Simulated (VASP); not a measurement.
# SnSe in VASP: single point with LDA

Aim: the single point of SnSe with LDA.

All numbers are computed with VASP 6.6.1; they aren't measurements. Logs are shortened: lines on timing, memory, paths and dates and some standing lists are left out, and cuts for length are marked.

## 1. The cell of the first run

The cell holds a slab with vacuum, 4 atoms: a = 4.190 Å, b = 4.190 Å, c = 10.980 Å, α = 90.00°, β = 90.00°, γ = 90.00°.

## 2. Single point, LDA

The input, INCAR:

```
  PREC = Accurate
  ENCUT = 500
  EDIFF = 1E-6
  ISMEAR = 0
  SIGMA = 0.02
  LREAL = False
  LASPH = True
  NELM = 120
  ALGO = Normal
  ISIF = 2
  LWAVE = False
  LCHARG = False
  NBANDS = 28
  GGA_COMPAT = False
```

The input, KPOINTS:

```
regular mesh
0
Gamma
  6 6 4
```

The input, POSCAR:

```
SnSe
1.0
    4.1896478303      0.0000000000      0.0000000000
    0.0000000000      4.1896478303      0.0000000000
    0.0000000000      0.0000000000     10.9802383117
Sn Se
2 2
Direct
    0.5000000000      0.0000000000      0.3781686865
    0.0000000000      0.5000000000      0.6218313135
    0.5000000000      0.0000000000      0.6217089242
    0.0000000000      0.5000000000      0.3782910758
```

Potentials or basis: VASP PAW LDA potentials, release 64 (Sn_d, Se).

Command:

```console
cat potpaw_LDA.64/Sn_d/POTCAR potpaw_LDA.64/Se/POTCAR > POTCAR
mpirun -np 1 vasp_std > vasp.out
```

OUTCAR:

```text
PREC = Accurate
   ENCUT = 500
   EDIFF = 1E-6
   ISMEAR = 0
   LREAL = False
   LASPH = True
   NELM = 120
   ISIF = 2

 ion  position               nearest neighbor table
   1  0.500  0.000  0.378-   3 2.67   4 2.96   4 2.96   4 2.96   4 2.96
   2  0.000  0.500  0.622-   4 2.67   3 2.96   3 2.96   3 2.96   3 2.96
   3  0.500  0.000  0.622-   1 2.67   2 2.96   2 2.96   2 2.96   2 2.96
   4  0.000  0.500  0.378-   2 2.67   1 2.96   1 2.96   1 2.96   1 2.96

  LATTYP: Found a simple tetragonal cell.
 ALAT       =     4.1896478303
 C/A-ratio  =     2.6208022145

  Lattice vectors:

 A1 = (   4.1896478303,   0.0000000000,   0.0000000000)
 A2 = (   0.0000000000,   4.1896478303,   0.0000000000)
 A3 = (   0.0000000000,   0.0000000000,  10.9802383117)

Analysis of symmetry for initial positions (statically):
=====================================================================
 Subroutine PRICEL returns:
 Original cell was already a primitive cell.

 Routine SETGRP: Setting up the symmetry group for a
 simple tetragonal supercell.

 Subroutine GETGRP returns: Found 16 space group operations
 (whereof  8 operations were pure point group operations)
 out of a pool of 16 trial point group operations.

The static configuration has the point symmetry D_2d.
 The point group associated with its full space group is D_4h.

Analysis of symmetry for dynamics (positions and initial velocities):
=====================================================================
 Subroutine PRICEL returns:
 Original cell was already a primitive cell.

 Routine SETGRP: Setting up the symmetry group for a
 simple tetragonal supercell.

 Subroutine GETGRP returns: Found 16 space group operations
 (whereof  8 operations were pure point group operations)
 out of a pool of 16 trial point group operations.

The dynamic configuration has the point symmetry D_2d.
 The point group associated with its full space group is D_4h.

 Subroutine INISYM returns: Found 16 space group operations
 (whereof  8 operations are pure point group operations),
 and found     1 'primitive' translations

----------------------------------------------------------------------------------------

                                     Primitive cell

  volume of cell :     192.7378

  direct lattice vectors                    reciprocal lattice vectors
[... 90 lines left out ...]
   NELM   =    120;   NELMIN=  2; NELMDL= -5     # of ELM steps
   EDIFF  = 0.1E-05   stopping-criterion for ELM
   LREAL  =      F    real-space projection
   EDIFFG = 0.1E-04   stopping-criterion for IOM
   NSW    =      0    number of steps for IOM
   IBRION =     -1    ionic relax: 0-MD 1-quasi-New 2-CG
   NFREE  =      0    steps in history (QN), initial steepest desc. (CG)
   ISIF   =      2    stress and relaxation
   ISYM   =      2    0-nonsym 1-usesym 2-fastsym
   POTIM  = 0.5000    time-step for ionic-motion
   TEBEG  =    0.0;   TEEND  =   0.0 temperature during run
   PSTRESS=    0.0 pullay stress
   NELECT =      40.0000    total number of electrons
   NUPDOWN=      -1.0000    fix difference up-down
   EMIN   =  10.00;   EMAX   =-10.00  energy-range for DOS
   EFERMI =   0.00;   METHOD = LEGACY
   ISMEAR =     0;   SIGMA  =   0.02  broadening in eV -4-tet -1-fermi 0-gaus
   EFERMI_NEDOS =   21; number of points for ismear=-14 and -15
   IALGO  =     38    algorithm
   IMIX   =      4    mixing-type and parameters
     AMIX     =   0.40;   BMIX     =  1.00
     AMIX_MAG =   1.60;   BMIX_MAG =  1.00
  volume/ion in A,a.u.               =      48.18       325.16
  Fermi-wavevector in a.u.,A,eV,Ry     =   0.969258  1.831631 12.782134  0.939460
  Thomas-Fermi vector in A             =   2.099295
   LORBIT       =      0    0 simple, 1 ext, 2 COOP (PROOUT), +10 PAW based schemes
   GGA     = CA    functional components
   LHFCALC =     F    Hartree Fock is set to
   AEXX    =    0.0000 exact exchange contribution
   IVDW    =     0    specifies the selected vdW correction
   LEPSILON=     F    determine dielectric tensor
   LRPA    =     F    only Hartree local field effects (RPA)
 non-spin polarized calculation
 Gauss-broadening in eV      SIGMA  =   0.02
  energy-cutoff  :      500.00
  volume of cell :      192.74
 maximum number of plane-waves:      4921
 NGX is ok and might be reduce to    32

 number of electron      39.9999991 magnetization

 Free energy of the ion-electron system (eV)
  ---------------------------------------------------
  ext. energy  EPLUGINS =         0.00000000
  ---------------------------------------------------
  free energy    TOTEN  =       -18.49293646 eV

  energy without entropy =      -18.49293646  energy(sigma->0) =      -18.49293646

 E-fermi :   0.9584     XC(G=0):  -6.3480

 val. band max:        0.8291104713   @ k =   0.3333   0.0000   0.5000
 cond. band min:       2.2749539212   @ k =   0.3333   0.1667   0.5000
 fundamental gap:      1.4458434498
 Fermi energy:         0.9584161959

 k-point     1 :       0.0000    0.0000    0.0000
  band No.  band energies     occupation
      1     -20.2603      2.00000
      2     -20.2359      2.00000
      3     -20.2320      2.00000
      4     -20.2271      2.00000
      5     -20.2212      2.00000
      6     -20.2198      2.00000
[... 733 lines left out ...]
     27       7.1128      0.00000
     28       7.1128      0.00000

 [... further k-points ...]

------------------------ aborting loop because EDIFF is reached ----------------------------------------

  FORCE on cell =-STRESS in cart. coord.  units (eV):
  Direction    XX          YY          ZZ          XY          YZ          ZX
  --------------------------------------------------------------------------------------
  -------------------------------------------------------------------------------------
  Total        0.0880776      0.0880776      0.1277628      0.0000000      0.0000000      0.0000000
  in kB        0.7321656      0.7321656      1.0620577      0.0000000      0.0000000      0.0000000
  external PRESSURE =       0.8421296 kB  Pullay stress =       0.0000000 kB

 VOLUME and BASIS-vectors are now :
 -----------------------------------------------------------------------------
  energy-cutoff  :      500.00
  volume of cell :      192.74
      direct lattice vectors                 reciprocal lattice vectors
     4.189647830  0.000000000  0.000000000     0.238683546  0.000000000  0.000000000
     0.000000000  4.189647830  0.000000000     0.000000000  0.238683546  0.000000000
     0.000000000  0.000000000 10.980238312     0.000000000  0.000000000  0.091072705

 POSITION                                       TOTAL-FORCE (eV/Angst)
 -----------------------------------------------------------------------------------
      2.09482      0.00000      4.15238        -0.000000     -0.000000     -0.029107
      0.00000      2.09482      6.82786        -0.000000      0.000000      0.029107
      2.09482      0.00000      6.82651         0.000000     -0.000000      0.027678
      0.00000      2.09482      4.15373        -0.000000     -0.000000     -0.027678
 -----------------------------------------------------------------------------------
    total drift:                                0.000000      0.000000      0.000000

  FREE ENERGIE OF THE ION-ELECTRON SYSTEM (eV)
  ---------------------------------------------------
  free  energy   TOTEN  =       -18.4929364631 eV

  energy  without entropy=      -18.4929364631  energy(sigma->0) =      -18.49293646
```

OSZICAR:

```text
N       E                     dE             d eps       ncg     rms          rms(c)
DAV:   1     0.346756024618E+03    0.34676E+03   -0.18407E+04  1760   0.145E+03
DAV:   2     0.302230017358E+02   -0.31653E+03   -0.30774E+03  1812   0.372E+02
DAV:   3    -0.166605514982E+02   -0.46884E+02   -0.45698E+02  2092   0.148E+02
DAV:   4    -0.189020182017E+02   -0.22415E+01   -0.22324E+01  1980   0.343E+01
DAV:   5    -0.189658222118E+02   -0.63804E-01   -0.63790E-01  2284   0.613E+00    0.504E+00
DAV:   6    -0.185444707269E+02    0.42135E+00   -0.85608E-01  2300   0.500E+00    0.316E+00
DAV:   7    -0.185061401328E+02    0.38331E-01   -0.26697E-01  2144   0.201E+00    0.108E+00
DAV:   8    -0.184936765060E+02    0.12464E-01   -0.31680E-02  2116   0.111E+00    0.247E-01
DAV:   9    -0.184905169233E+02    0.31596E-02   -0.51360E-03  1992   0.417E-01    0.114E-01
DAV:  10    -0.184903845521E+02    0.13237E-03   -0.16304E-03  1828   0.161E-01    0.503E-02
DAV:  11    -0.184915946766E+02   -0.12101E-02   -0.15080E-03  1840   0.124E-01    0.601E-02
DAV:  12    -0.184927950666E+02   -0.12004E-02   -0.51859E-04  1940   0.899E-02    0.258E-02
DAV:  13    -0.184928661555E+02   -0.71089E-04   -0.42587E-05  1916   0.335E-02    0.152E-02
DAV:  14    -0.184929296339E+02   -0.63478E-04   -0.21429E-05  1596   0.147E-02    0.445E-03
DAV:  15    -0.184929341731E+02   -0.45392E-05   -0.12272E-06  1636   0.637E-03    0.124E-03
DAV:  16    -0.184929363931E+02   -0.22200E-05   -0.66372E-07  1420   0.316E-03    0.170E-03
DAV:  17    -0.184929364631E+02   -0.70047E-07   -0.94476E-08  1400   0.174E-03
   1 F= -.18492936E+02 E0= -.18492936E+02  d E =-.403709E-21
```

stdout:

```text
POSCAR found type information on POSCAR SnSe
 POSCAR found :  2 types and       4 ions
 scaLAPACK will be used
 LDA part: xc-table for (Slater(with rela. corr.)+CA(PZ))
 , standard interpolation
 POSCAR, INCAR and KPOINTS ok, starting setup
 FFT: planning ... GRIDC
 FFT: planning ... GRID_SOFT
 FFT: planning ... GRID
 WAVECAR not read
 entering main loop
```

Wall time 2.9 min (1 thread of Intel Xeon 8481C, shared host); peak memory 0.3 GiB.

Results:

```yaml
Free_energy: -18.4929 eV
Largest_force: 0.029 eV/Å
Band_gap_on_the_k_mesh: 1.45 eV (least direct gap 1.50 eV)
```

Forces on the atoms (eV/Å):
```
Sn   0.000  0.000 -0.029
Sn   0.000  0.000  0.029
Se   0.000  0.000  0.028
Se   0.000  0.000 -0.028
```

Levels at points of the mesh, in eV from the valence-band top:
```csv
k point,band 18,band 19,band 20,band 21,band 22,band 23
"(0.00, 0.00, 0.00)",-1.98,-1.98,-0.56,1.61,3.56,3.74
"(0.50, 0.00, 0.00)",-1.65,-0.10,-0.10,1.49,1.49,1.96
"(0.50, 0.50, 0.00)",-3.64,-1.83,-1.83,3.57,3.57,4.46
"(0.00, 0.00, 0.50)",-1.98,-1.98,-0.57,1.47,3.56,4.72
"(0.50, 0.00, 0.50)",-1.65,-0.10,-0.10,1.49,1.49,1.96
"(0.50, 0.50, 0.50)",-3.64,-1.83,-1.83,3.54,3.54,4.50
```

Caveat: there is no dipole correction, which matters where the two faces differ; spin-orbit coupling is left out, which moves the levels of the heavy elements.
